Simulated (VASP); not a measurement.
# ZrTa3N4 (P-43m) in VASP: relaxation of cell and atoms with PBE

Aim: the relaxation of cell and atoms of ZrTa3N4 with PBE.

Program: VASP 6.6.1. These are calculated values, not measurements. Logs are shortened: lines on timing, memory, paths and dates and some standing lists are left out, and cuts for length are marked.

## (1) The cell of the first run

Symmetry: P-43m, No. 215, cubic system. Conventional cell: a = 4.946 Å, b = 4.946 Å, c = 4.946 Å, α = 90.00°, β = 90.00°, γ = 90.00°. Zr (site symmetry -43m) has 4 N at 2.08 Å and 6 Ta at 2.47 Å within 2.8 Å. Ta (site symmetry -42m) has 4 N at 2.12 Å and 2 Zr at 2.47 Å within 2.8 Å. Within 2.8 Å of N (site symmetry 3m) lie 1 Zr at 2.08 Å and 3 Ta at 2.12 Å.

The cell was generated, and may not be a known phase.

## (2) Relaxation of cell and atoms, PBE

INCAR reads:

```
SYSTEM = ZrTa3N4
  PREC = Accurate
  ENCUT = 600
  EDIFF = 1E-7
  ISMEAR = 0
  SIGMA = 0.15
  LREAL = .FALSE.
  LASPH = .TRUE.
  NELM = 120
  ALGO = Normal
  ISIF = 3
  LWAVE = .FALSE.
  LCHARG = .FALSE.
  GGA = PE
  IBRION = 2
  NSW = 36
  EDIFFG = -0.08
  GGA_COMPAT = .FALSE.
  NELMIN = 4
```

KPOINTS reads:

```
regular mesh
0
G
  3 3 3
  0 0 0
```

POSCAR reads:

```
ZrTa3N4
1.0
    4.9462756200      0.0000000000      0.0000000000
    0.0000000000      4.9462756200      0.0000000000
    0.0000000000      0.0000000000      4.9462756200
Zr Ta N
1 3 4
Direct
    0.0000000000      0.0000000000      0.0000000000
    0.5000000000      0.0000000000      0.0000000000
    0.0000000000      0.5000000000      0.0000000000
    0.0000000000      0.0000000000      0.5000000000
    0.2425999900      0.2425999900      0.2425999900
    0.2425999900      0.7574000100      0.7574000100
    0.7574000100      0.7574000100      0.2425999900
    0.7574000100      0.2425999900      0.7574000100
```

Potentials or basis: VASP PAW PBE potentials, release 64 (Zr_sv, Ta_pv, N).

The run is started by

```bash
$ cat potpaw_PBE.64/Zr_sv/POTCAR potpaw_PBE.64/Ta_pv/POTCAR potpaw_PBE.64/N/POTCAR > POTCAR
$ mpirun -np 1 vasp_std > vasp.out
```

OUTCAR:

```text
SYSTEM = ZrTa3N4
   PREC = Accurate
   ENCUT = 600
   EDIFF = 1E-7
   ISMEAR = 0
   LREAL = .FALSE.
   LASPH = .TRUE.
   NELM = 120
   ISIF = 3
   GGA = PE
   IBRION = 2
   NSW = 36
   EDIFFG = -0.08
   NELMIN = 4

 ion  position               nearest neighbor table
   1  0.000  0.000  0.000-   5 2.08   6 2.08   7 2.08   8 2.08   3 2.47   4 2.47   2 2.47   4 2.47
                             3 2.47   2 2.47
   2  0.500  0.000  0.000-   5 2.12   6 2.12   7 2.12   8 2.12   1 2.47   1 2.47   4 3.50   4 3.50
                             3 3.50   3 3.50   3 3.50   4 3.50   4 3.50   3 3.50
   3  0.000  0.500  0.000-   5 2.12   6 2.12   7 2.12   8 2.12   1 2.47   1 2.47   4 3.50   4 3.50
                             2 3.50   2 3.50   4 3.50   4 3.50   2 3.50   2 3.50
   4  0.000  0.000  0.500-   5 2.12   6 2.12   7 2.12   8 2.12   1 2.47   1 2.47   3 3.50   2 3.50
                             2 3.50   3 3.50   3 3.50   3 3.50   2 3.50   2 3.50
   5  0.243  0.243  0.243-   1 2.08   2 2.12   3 2.12   4 2.12
   6  0.243  0.757  0.757-   1 2.08   2 2.12   3 2.12   4 2.12
   7  0.757  0.757  0.243-   1 2.08   2 2.12   3 2.12   4 2.12
   8  0.757  0.243  0.757-   1 2.08   2 2.12   3 2.12   4 2.12

  LATTYP: Found a simple cubic cell.
 ALAT       =     4.9462756200

  Lattice vectors:

 A1 = (   4.9462756200,   0.0000000000,   0.0000000000)
 A2 = (   0.0000000000,   4.9462756200,   0.0000000000)
 A3 = (   0.0000000000,   0.0000000000,   4.9462756200)

Analysis of symmetry for initial positions (statically):
=====================================================================
 Subroutine PRICEL returns:
 Original cell was already a primitive cell.

 Routine SETGRP: Setting up the symmetry group for a
 simple cubic supercell.

 Subroutine GETGRP returns: Found 24 space group operations
 (whereof 24 operations were pure point group operations)
 out of a pool of 48 trial point group operations.

The static configuration has the point symmetry T_d .

Analysis of symmetry for dynamics (positions and initial velocities):
=====================================================================
 Subroutine PRICEL returns:
 Original cell was already a primitive cell.

 Routine SETGRP: Setting up the symmetry group for a
 simple cubic supercell.

 Subroutine GETGRP returns: Found 24 space group operations
 (whereof 24 operations were pure point group operations)
 out of a pool of 48 trial point group operations.

The dynamic configuration has the point symmetry T_d .

 Subroutine INISYM returns: Found 24 space group operations
 (whereof 24 operations are pure point group operations),
 and found     1 'primitive' translations

[... 93 lines left out ...]
   POTIM  = 0.5000    time-step for ionic-motion
   TEBEG  =    0.0;   TEEND  =   0.0 temperature during run
   PSTRESS=    0.0 pullay stress
   NELECT =      65.0000    total number of electrons
   NUPDOWN=      -1.0000    fix difference up-down
   EMIN   =  10.00;   EMAX   =-10.00  energy-range for DOS
   EFERMI =   0.00;   METHOD = LEGACY
   ISMEAR =     0;   SIGMA  =   0.15  broadening in eV -4-tet -1-fermi 0-gaus
   EFERMI_NEDOS =   21; number of points for ismear=-14 and -15
   IALGO  =     38    algorithm
   IMIX   =      4    mixing-type and parameters
     AMIX     =   0.40;   BMIX     =  1.00
     AMIX_MAG =   1.60;   BMIX_MAG =  1.00
  volume/ion in A,a.u.               =      15.13       102.08
  Fermi-wavevector in a.u.,A,eV,Ry     =   1.330764  2.514779 24.094996  1.770932
  Thomas-Fermi vector in A             =   2.459826
   LORBIT       =      0    0 simple, 1 ext, 2 COOP (PROOUT), +10 PAW based schemes
   GGA     = PE    functional components
   LHFCALC =     F    Hartree Fock is set to
   AEXX    =    0.0000 exact exchange contribution
   IVDW    =     0    specifies the selected vdW correction
   LEPSILON=     F    determine dielectric tensor
   LRPA    =     F    only Hartree local field effects (RPA)
 conjugate gradient relaxation of ions
 non-spin polarized calculation
 Gauss-broadening in eV      SIGMA  =   0.15
  energy-cutoff  :      600.00
  volume of cell :      121.01
 maximum number of plane-waves:      4052
 NGX is ok and might be reduce to    40
   NGX = 19   NGY = 19   NGZ = 19

--------------------------------------- Ionic step        1  -------------------------------------------

 number of electron      65.0000002 magnetization

 Free energy of the ion-electron system (eV)
  ---------------------------------------------------
  ext. energy  EPLUGINS =         0.00000000
  ---------------------------------------------------
  free energy    TOTEN  =       -73.34330451 eV

  energy without entropy =      -73.26370467  energy(sigma->0) =      -73.30350459

------------------------ aborting loop because EDIFF is reached ----------------------------------------

  FORCE on cell =-STRESS in cart. coord.  units (eV):
  Direction    XX          YY          ZZ          XY          YZ          ZX
  --------------------------------------------------------------------------------------
  -------------------------------------------------------------------------------------
  Total       17.2120269     17.2120269     17.2120269      0.0000000      0.0000000      0.0000000
  in kB      227.8807604    227.8807604    227.8807604      0.0000000      0.0000000      0.0000000
  external PRESSURE =     227.8807604 kB  Pullay stress =       0.0000000 kB
[... 29 lines left out ...]
--------------------------------------- Ionic step        2  -------------------------------------------

 number of electron      65.0000023 magnetization

 E-fermi :   2.5603     XC(G=0):  -9.5269

 val. band max:        2.5506410695   @ k =   0.3333   0.3333   0.3333
 cond. band min:       2.5769404323   @ k =   0.3333   0.3333   0.0000
 fundamental gap:      0.0262993628
 Fermi energy:         2.5603408033

 k-point     1 :       0.0000    0.0000    0.0000
  band No.  band energies     occupation
      1     -44.8570      2.00000
      2     -32.9718      2.00000
      3     -32.9718      2.00000
      4     -32.9718      2.00000
      5     -32.9572      2.00000
      6     -32.9572      2.00000
[... 366 lines left out ...]
--------------------------------------- Ionic step        7  -------------------------------------------

 number of electron      65.0000005 magnetization

 Free energy of the ion-electron system (eV)
  ---------------------------------------------------
  ext. energy  EPLUGINS =         0.00000000
  ---------------------------------------------------
  free energy    TOTEN  =       -74.33040879 eV

  energy without entropy =      -74.23439217  energy(sigma->0) =      -74.28240048

 E-fermi :   3.8089     XC(G=0): -10.1979

 val. band max:        3.7381067861   @ k =   0.0000   0.0000   0.0000
 cond. band min:       3.8564985603   @ k =   0.3333   0.3333   0.0000
 fundamental gap:      0.1183917743
 Fermi energy:         3.8088514014

 k-point     1 :       0.0000    0.0000    0.0000
  band No.  band energies     occupation
      1     -43.2178      2.00000
      2     -31.5497      2.00000
      3     -31.5497      2.00000
      4     -31.5497      2.00000
      5     -31.4281      2.00000
      6     -31.4281      2.00000
[... 192 lines left out ...]
  FREE ENERGIE OF THE ION-ELECTRON SYSTEM (eV)
  ---------------------------------------------------
  free  energy   TOTEN  =       -74.3304087863 eV

  energy  without entropy=      -74.2343921657  energy(sigma->0) =      -74.28240048

 reached required accuracy - stopping structural energy minimisation
```

It took 4.5 min on 1 thread of Intel Xeon 8481C, shared host; peak memory 0.26 GiB.

What came out:

```yaml
Free_energy: -74.3304 eV
Relaxed_volume: 17.25 Å³/atom
Relaxed_cell: a = 5.168 Å, b = 5.168 Å, c = 5.168 Å, α = 90.00°, β = 90.00°, γ = 90.00°
Space_group_after_relaxing_to_0.1_Å: P-43m (No. 215)
Energy_gained_by_relaxing: 123.4 meV/atom
Ionic_steps: 7
Pressure_after_relaxing: 0.0 GPa
Largest_force_after_relaxing: 0.024 eV/Å
Band_gap_on_the_k_mesh: zero (an odd number of electrons rules out a gap without spin polarisation)
```

Forces on the atoms (eV/Å):
```
Zr   0.000  0.000  0.000
Ta   0.000  0.000  0.000
Ta   0.000  0.000  0.000
Ta   0.000  0.000  0.000
N   -0.014 -0.014 -0.014
N   -0.014  0.014  0.014
N    0.014  0.014 -0.014
N    0.014 -0.014  0.014
```

The path:
| step | energy change (eV) | largest force (eV/Å) | pressure (GPa) | volume (Å³) |
| --- | --- | --- | --- | --- |
| 1 | 0.0000 | 1.5343 | 22.79 | 121.01 |
| 2 | 1.6749 | 2.7521 | -20.98 | 162.74 |
| 3 | -0.8994 | 0.6580 | -0.55 | 134.69 |
| 4 | -0.9032 | 0.5642 | 0.43 | 133.91 |
| 5 | -0.9032 | 0.5316 | 0.78 | 133.65 |
| 6 | -0.9486 | 0.3679 | 0.47 | 135.12 |
| 7 | -0.9871 | 0.0239 | 0.02 | 138.02 |

Final structure:
```yaml
crystal:
  lattice:
    - [5.16792, 0.00000, 0.00000]
    - [0.00000, 5.16792, 0.00000]
    - [0.00000, 0.00000, 5.16792]
  atoms:
    - { symbol: Zr, position: [0.00000, 0.00000, 0.00000] }
    - { symbol: Ta, position: [0.50000, 0.00000, 0.00000] }
    - { symbol: Ta, position: [0.00000, 0.50000, 0.00000] }
    - { symbol: Ta, position: [0.00000, 0.00000, 0.50000] }
    - { symbol: N, position: [0.23862, 0.23862, 0.23862] }
    - { symbol: N, position: [0.23862, 0.76138, 0.76138] }
    - { symbol: N, position: [0.76138, 0.76138, 0.23862] }
    - { symbol: N, position: [0.76138, 0.23862, 0.76138] }
```

Caveat: the k points lie up to 0.41 Å⁻¹ apart in the final cell, too coarse for converged energies and pressures of a metal; spin-orbit coupling is left out, which moves the levels of the heavy elements; an odd number of electrons without spin polarisation forces a metal; a magnetic or distorted state may lie lower.

The gap in the log of VASP goes by the Fermi energy; the results here count the filled bands.